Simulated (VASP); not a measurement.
# Co (Fm-3m) in VASP: a series of runs

Co is run at these levels: BLYP; tasks: single point.

Program: VASP 6.6.1. These are calculated values, not measurements. Logs are shortened: lines on timing, memory, paths and dates and some standing lists are left out, and cuts for length are marked.

## 1. The cell of the first run

The structure is cubic, space group Fm-3m (No. 225). The conventional cell has a = 3.509 Å, b = 3.509 Å, c = 3.509 Å, α = 90.00°, β = 90.00°, γ = 90.00°. Within 3.3 Å of Co (site symmetry m-3m) lie 12 Co at 2.48 Å.

## 2. Single point, BLYP

INCAR

```
  PREC = Accurate
  ENCUT = 520
  EDIFF = 1E-6
  ISMEAR = -1
  SIGMA = 0.1
  LREAL = False
  LASPH = True
  NELM = 80
  ALGO = Normal
  ISIF = 2
  LWAVE = False
  LCHARG = False
  GGA = B5
  ALDAX = 1.0
  AGGAX = 1.0
  AGGAC = 1.0
  ALDAC = 0.0
  NBANDS = 10
```

KPOINTS

```
Automatic mesh
0
Gamma
  15 15 15
```

POSCAR

```
Co
1.0
    0.0000000000      1.7544681297      1.7544681297
    1.7544681297      0.0000000000      1.7544681297
    1.7544681297      1.7544681297      0.0000000000
Co
1
Direct
    0.0000000000      0.0000000000      0.0000000000
```

Potentials or basis: VASP PAW PBE potentials, release 64 (Co).

Run with:

```
> cat potpaw_PBE.64/Co/POTCAR > POTCAR
> mpirun -np 1 vasp_std > vasp.out
```

OUTCAR:

```text
PREC = Accurate
   ENCUT = 520
   EDIFF = 1E-6
   ISMEAR = -1
   LREAL = False
   LASPH = True
   NELM = 80
   ISIF = 2
   GGA = B5

 ion  position               nearest neighbor table
   1  0.000  0.000  0.000-

  LATTYP: Found a face centered cubic cell.
 ALAT       =     3.5089362594

  Lattice vectors:

 A1 = (   0.0000000000,   1.7544681297,   1.7544681297)
 A2 = (   1.7544681297,   0.0000000000,   1.7544681297)
 A3 = (   1.7544681297,   1.7544681297,   0.0000000000)

Analysis of symmetry for initial positions (statically):
[... 33 lines left out ...]
                                     Primitive cell

  volume of cell :      10.8011

  direct lattice vectors                    reciprocal lattice vectors
     0.000000000  1.754468130  1.754468130    -0.284986653  0.284986653  0.284986653
     1.754468130  0.000000000  1.754468130     0.284986653 -0.284986653  0.284986653
     1.754468130  1.754468130  0.000000000     0.284986653  0.284986653 -0.284986653

  length of vectors
     2.481192624  2.481192624  2.481192624     0.493611362  0.493611362  0.493611362

  position of ions in fractional coordinates (direct lattice)
     0.000000000  0.000000000  0.000000000

  ion indices of the primitive-cell ions
   primitive index   ion index
                 1           1

----------------------------------------------------------------------------------------

 KPOINTS: Automatic mesh

Automatic generation of k-mesh.
 Grid dimensions read from file:
 generate k-points for:   15   15   15

 Generating k-lattice:

  Cartesian coordinates                     Fractional coordinates (reciprocal lattice)
    -0.018999110  0.018999110  0.018999110     0.066666667  0.000000000  0.000000000
     0.018999110 -0.018999110  0.018999110     0.000000000  0.066666667  0.000000000
     0.018999110  0.018999110 -0.018999110     0.000000000  0.000000000  0.066666667

  Length of vectors
     0.032907424  0.032907424  0.032907424

  Shift w.r.t. Gamma in fractional coordinates (k-lattice)
     0.000000000  0.000000000  0.000000000

 Subroutine IBZKPT returns following result:
 ===========================================

 Found    120 irreducible k-points:

 Following reciprocal coordinates:
            Coordinates               Weight
  0.000000  0.000000  0.000000      1.000000
  0.066667  0.000000  0.000000      8.000000
  0.133333  0.000000  0.000000      8.000000
  0.200000  0.000000  0.000000      8.000000
  0.266667  0.000000  0.000000      8.000000
  0.333333  0.000000  0.000000      8.000000
[... 16 lines left out ...]
  0.133333  0.133333  0.000000      6.000000
  0.200000  0.133333  0.000000     24.000000
 [... further k-points ...]
   k-points           NKPTS =    120   k-points in BZ     NKDIM =    120   number of bands    NBANDS=     10
   number of dos      NEDOS =    301   number of ions     NIONS =      1
   total plane-waves  NPLWV =   5832
   dimension x,y,z NGX =    18 NGY =   18 NGZ =   18
   dimension x,y,z NGXF=    36 NGYF=   36 NGZF=   36
   ions per type =               1
   NGX,Y,Z   is equivalent  to a cutoff of  12.06, 12.06, 12.06 a.u.
   NGXF,Y,Z  is equivalent  to a cutoff of  24.12, 24.12, 24.12 a.u.
 SYSTEM =  unknown system
   PREC   = accura    normal or accurate (medium, high low for compatibility)
   ISTART =      0    job   : 0-new  1-cont  2-samecut
   ICHARG =      2    charge: 1-file 2-atom 10-const
   ISPIN  =      1    spin polarized calculation?
   LNONCOLLINEAR =      F non collinear calculations
   LSORBIT =      F    spin-orbit coupling
   LASPH  =      T    aspherical Exc in radial PAW
   ENCUT  =  520.0 eV  38.22 Ry    6.18 a.u.   4.61  4.61  4.61*2*pi/ulx,y,z
   NELM   =     80;   NELMIN=  2; NELMDL= -5     # of ELM steps
   EDIFF  = 0.1E-05   stopping-criterion for ELM
   LREAL  =      F    real-space projection
   EDIFFG = 0.1E-04   stopping-criterion for IOM
   NSW    =      0    number of steps for IOM
   IBRION =     -1    ionic relax: 0-MD 1-quasi-New 2-CG
   NFREE  =      0    steps in history (QN), initial steepest desc. (CG)
   ISIF   =      2    stress and relaxation
   ISYM   =      2    0-nonsym 1-usesym 2-fastsym
   POTIM  = 0.5000    time-step for ionic-motion
   TEBEG  =    0.0;   TEEND  =   0.0 temperature during run
   PSTRESS=    0.0 pullay stress
   NELECT =       9.0000    total number of electrons
   NUPDOWN=      -1.0000    fix difference up-down
   EMIN   =  10.00;   EMAX   =-10.00  energy-range for DOS
   EFERMI =   0.00;   METHOD = LEGACY
   ISMEAR =    -1;   SIGMA  =   0.10  broadening in eV -4-tet -1-fermi 0-gaus
   EFERMI_NEDOS =   21; number of points for ismear=-14 and -15
   IALGO  =     38    algorithm
   IMIX   =      4    mixing-type and parameters
     AMIX     =   0.40;   BMIX     =  1.00
     AMIX_MAG =   1.60;   BMIX_MAG =  1.00
  volume/ion in A,a.u.               =      10.80        72.89
  Fermi-wavevector in a.u.,A,eV,Ry     =   1.540518  2.911157 32.289299  2.373197
  Thomas-Fermi vector in A             =   2.646594
   LORBIT       =      0    0 simple, 1 ext, 2 COOP (PROOUT), +10 PAW based schemes
   GGA     = B5    functional components
   LHFCALC =     F    Hartree Fock is set to
   AEXX    =    0.0000 exact exchange contribution
   IVDW    =     0    specifies the selected vdW correction
   LEPSILON=     F    determine dielectric tensor
   LRPA    =     F    only Hartree local field effects (RPA)
 non-spin polarized calculation
  energy-cutoff  :      520.00
  volume of cell :       10.80
 maximum number of plane-waves:       303
   NGX =  9   NGY =  9   NGZ =  9

 number of electron       8.9999998 magnetization

 Free energy of the ion-electron system (eV)
  ---------------------------------------------------
  ext. energy  EPLUGINS =         0.00000000
  ---------------------------------------------------
  free energy    TOTEN  =        -5.89792605 eV

  energy without entropy =       -5.81742490  energy(sigma->0) =       -5.85767547

 E-fermi :  10.6363     XC(G=0): -12.8450

 val. band max:       10.6088878434   @ k =   0.3333   0.0667   0.0000
 cond. band min:      10.6427813569   @ k =  -0.4000   0.4667   0.0667
 fundamental gap:      0.0338935135
 Fermi energy:        10.6362572138

 k-point     1 :       0.0000    0.0000    0.0000
  band No.  band energies     occupation
      1       2.0265      2.00000
      2       8.8517      2.00000
      3       8.8517      2.00000
      4       8.8517      2.00000
      5      10.0889      1.99165
      6      10.0889      1.99164
      7      34.1288      0.00000
      8      38.5380      0.00000
      9      38.5380      0.00000
     10      38.5380      0.00000

 k-point     2 :       0.0667    0.0000    0.0000
  band No.  band energies     occupation
      1       2.2044      2.00000
      2       8.7975      2.00000
      3       8.8966      2.00000
      4       8.8966      2.00000
      5      10.0692      1.99313
      6      10.0692      1.99313
      7      33.7489      0.00000
      8      36.6599      0.00000
      9      38.2536      0.00000
     10      38.2536      0.00000

 k-point     3 :       0.1333    0.0000    0.0000
  band No.  band energies     occupation
      1       2.7248      2.00000
      2       8.6579      2.00000
      3       9.0038      2.00000
      4       9.0038      2.00000
      5      10.0375      1.99499
      6      10.0375      1.99499
      7      31.5977      0.00000
      8      35.3477      0.00000
      9      37.6959      0.00000
     10      37.6959      0.00000

 k-point     4 :       0.2000    0.0000    0.0000
  band No.  band energies     occupation
      1       3.5391      2.00000
      2       8.5037      2.00000
      3       9.0857      2.00000
      4       9.0857      2.00000
      5      10.0787      1.99245
      6      10.0787      1.99245
      7      28.3883      0.00000
      8      34.8728      0.00000
      9      37.1555      0.00000
     10      37.1555      0.00000

 k-point     5 :       0.2667    0.0000    0.0000
  band No.  band energies     occupation
      1       4.5284      2.00000
      2       8.4693      2.00000
      3       9.0584      2.00000
      4       9.0584      2.00000
      5      10.2658      1.95195
      6      10.2658      1.95194
      7      25.1610      0.00000
      8      34.2954      0.00000
      9      36.7093      0.00000
     10      36.7093      0.00000

 k-point     6 :       0.3333    0.0000    0.0000
  band No.  band energies     occupation
      1       5.4288      2.00000
      2       8.7992      2.00000
      3       8.9563      2.00000
      4       8.9563      2.00000
      5      10.5405      1.44517
      6      10.5405      1.44516
      7      22.1495      0.00000
      8      33.6511      0.00000
      9      36.3621      0.00000
     10      36.3621      0.00000
[... 183 lines left out ...]
 k-point    21 :      -0.1333    0.0667    0.0000
  band No.  band energies     occupation
      1       3.1170      2.00000
      2       8.5385      2.00000
      3       9.0762      2.00000
      4       9.0906      2.00000
      5       9.8846      1.99891
      6      10.1793      1.97948
      7      30.6598      0.00000
      8      33.4149      0.00000
      9      37.1837      0.00000
     10      39.4348      0.00000

 k-point    22 :      -0.0667    0.0667    0.0000
  band No.  band energies     occupation
      1       2.4966      2.00000
      2       8.6999      2.00000
      3       8.9620      2.00000
      4       8.9818      2.00000
      5       9.9752      1.99731
      6      10.1117      1.98951
      7      33.0573      0.00000
      8      34.8901      0.00000
      9      37.2310      0.00000
     10      39.2025      0.00000

 k-point    23 :       0.1333    0.1333    0.0000
  band No.  band energies     occupation
      1       2.9532      2.00000
      2       8.4773      2.00000
      3       9.1496      2.00000
      4       9.1496      2.00000
      5       9.7531      1.99971
      6      10.2231      1.96839
      7      33.1747      0.00000
      8      34.7214      0.00000
      9      34.7214      0.00000
     10      35.5444      0.00000

 k-point    24 :       0.2000    0.1333    0.0000
  band No.  band energies     occupation
      1       3.5518      2.00000
      2       8.2948      2.00000
      3       9.2468      2.00000
      4       9.2933      2.00000
      5       9.6928      1.99984
      6      10.2982      1.93420
      7      31.0024      0.00000
      8      33.6342      0.00000
      9      33.6914      0.00000
     10      36.0210      0.00000

 [... further k-points ...]
[... 5 lines left out ...]
  --------------------------------------------------------------------------------------
  -------------------------------------------------------------------------------------
  Total       -0.0090957     -0.0090957     -0.0090957     -0.0000000     -0.0000000      0.0000000
  in kB       -1.3492083     -1.3492083     -1.3492083     -0.0000000     -0.0000000      0.0000000
  external PRESSURE =      -1.3492083 kB  Pullay stress =       0.0000000 kB

 VOLUME and BASIS-vectors are now :
 -----------------------------------------------------------------------------
  energy-cutoff  :      520.00
  volume of cell :       10.80
      direct lattice vectors                 reciprocal lattice vectors
     0.000000000  1.754468130  1.754468130    -0.284986653  0.284986653  0.284986653
     1.754468130  0.000000000  1.754468130     0.284986653 -0.284986653  0.284986653
     1.754468130  1.754468130  0.000000000     0.284986653  0.284986653 -0.284986653

 POSITION                                       TOTAL-FORCE (eV/Angst)
 -----------------------------------------------------------------------------------
      0.00000      0.00000      0.00000        -0.000000      0.000000      0.000000
 -----------------------------------------------------------------------------------
    total drift:                               -0.000000     -0.000000      0.000000

  FREE ENERGIE OF THE ION-ELECTRON SYSTEM (eV)
  ---------------------------------------------------
  free  energy   TOTEN  =        -5.8979260479 eV

  energy  without entropy=       -5.8174248993  energy(sigma->0) =       -5.85767547
```

Run time: 15 s. Hardware: 1 thread of Intel Xeon Platinum 8259CL at 2.50GHz (Skylake/Cascade Lake), shared host; peak memory 0.12 GiB.

Results:

```yaml
Free_energy: -5.8979 eV
Pressure: -0.1 GPa
```

Levels at points of the mesh, in eV from the Fermi level:
```
           k point  band 2  band 3  band 4  band 5  band 6  band 7
(0.00, 0.00, 0.00)   -1.78   -1.78   -1.78   -0.55   -0.55   23.49
```

Caveat: the PAW data sets were made with another functional, which shifts forces and pressure a little; the run has no spin polarisation.

## 3. Single point, BLYP (volume scaled by 1.04)

INCAR

```
SYSTEM = Co
PREC = Accurate
ENCUT = 520
EDIFF = 1E-6
ISMEAR = -1
SIGMA = 0.1
LREAL = .False.
LASPH = .True.
NELM = 100
ALGO = Normal
ISIF = 2
LWAVE = .False.
LCHARG = .False.
GGA = B5
ALDAX = 1.0
AGGAX = 1.0
AGGAC = 1.0
ALDAC = 0.0
NBANDS = 10
```

KPOINTS

```
regular mesh
0
Gamma
  17 17 17
  0 0 0
```

POSCAR

```
Co
1.0
    0.0000000000      1.7775558843      1.7775558843
    1.7775558843      0.0000000000      1.7775558843
    1.7775558843      1.7775558843      0.0000000000
Co
1
Direct
    0.0000000000      0.0000000000      0.0000000000
```

Potentials or basis: VASP PAW PBE potentials, release 64 (Co).

Run with:

```
> cat potpaw_PBE.64/Co/POTCAR > POTCAR
> mpirun -np 1 vasp_std > vasp.out
```

Run time: 22 s. Hardware: 1 thread of Intel Xeon Platinum 8259CL at 2.50GHz (Skylake/Cascade Lake), shared host; peak memory 0.13 GiB.

It converged, with:

* Free energy: -5.8864 eV
* Pressure: -7.8 GPa

Levels at points of the mesh, in eV from the Fermi level:
| k point | band 1 | band 2 | band 3 | band 4 | band 5 | band 6 | band 7 | band 8 |
| --- | --- | --- | --- | --- | --- | --- | --- | --- |
| (0.00, 0.00, 0.00) | -8.36 | -1.69 | -1.69 | -1.69 | -0.52 | -0.52 | 23.18 | 27.29 |

Caveat: the PAW data sets were made with another functional, which shifts forces and pressure a little; the run has no spin polarisation. Spin polarisation is off, so any magnetic state and its effect on volume and gap are missing.

## 4. Single point, BLYP (volume scaled by 1.12)

INCAR

```
SYSTEM = Co
AGGAC = 1.0
AGGAX = 1.0
ALDAC = 0.0
ALDAX = 1.0
ALGO = Normal
EDIFF = 1E-6
ENCUT = 520
GGA = B5
ISIF = 2
ISMEAR = -1
LASPH = .True.
LCHARG = .False.
LREAL = .False.
LWAVE = .False.
NBANDS = 10
NELM = 60
PREC = Accurate
SIGMA = 0.1
```

KPOINTS

```
k-points
0
Gamma
  17 17 17
  0 0 0
```

POSCAR

```
Co
1.0
    0.0000000000      1.8220130830      1.8220130830
    1.8220130830      0.0000000000      1.8220130830
    1.8220130830      1.8220130830      0.0000000000
Co
1
Direct
    0.0000000000      0.0000000000      0.0000000000
```

Run with:

```
> cat potpaw_PBE.64/Co/POTCAR > POTCAR
> mpirun -np 1 vasp_std > vasp.out
```

Wall time 25 s (1 thread of Intel Xeon Platinum 8259CL at 2.50GHz (Skylake/Cascade Lake), shared host); peak memory 0.14 GiB.

It converged, with:

| Item | Value |
| --- | --- |
| Free energy | -5.8127 eV |
| Pressure | -18.6 GPa |

Levels at points of the mesh, in eV from the Fermi level:
```tsv
k point	band 1	band 2	band 3	band 4	band 5	band 6	band 7	band 8
(0.00, 0.00, 0.00)	-7.91	-1.51	-1.51	-1.51	-0.47	-0.47	22.59	26.13
```

Caveat: the PAW data sets were made with another functional, which shifts forces and pressure a little; the run has no spin polarisation. Spin polarisation is off, so any magnetic state and its effect on volume and gap are missing.

## 5. Summary

| cell | k mesh | gap on the mesh (eV) | pressure (GPa) |
| --- | --- | --- | --- |
| a = 2.481 Å, angles 60.0°, 1 atom | 15 × 15 × 15 | none | -0.1 |
| a = 2.514 Å, angles 60.0°, 1 atom | 17 × 17 × 17 | none | -7.8 |
| a = 2.577 Å, angles 60.0°, 1 atom | 17 × 17 × 17 | none | -18.6 |

Alike in all rows: task single point; level BLYP; potentials or basis VASP PAW PBE potentials, release 64 (Co); no spin polarisation; cutoff (eV) 520; smearing fermi-dirac 0.1 eV.

Caveats: the PAW data sets were made with another functional, which shifts forces and pressure a little; the run has no spin polarisation.

Absolute energies hang on the potentials; compare differences alone.
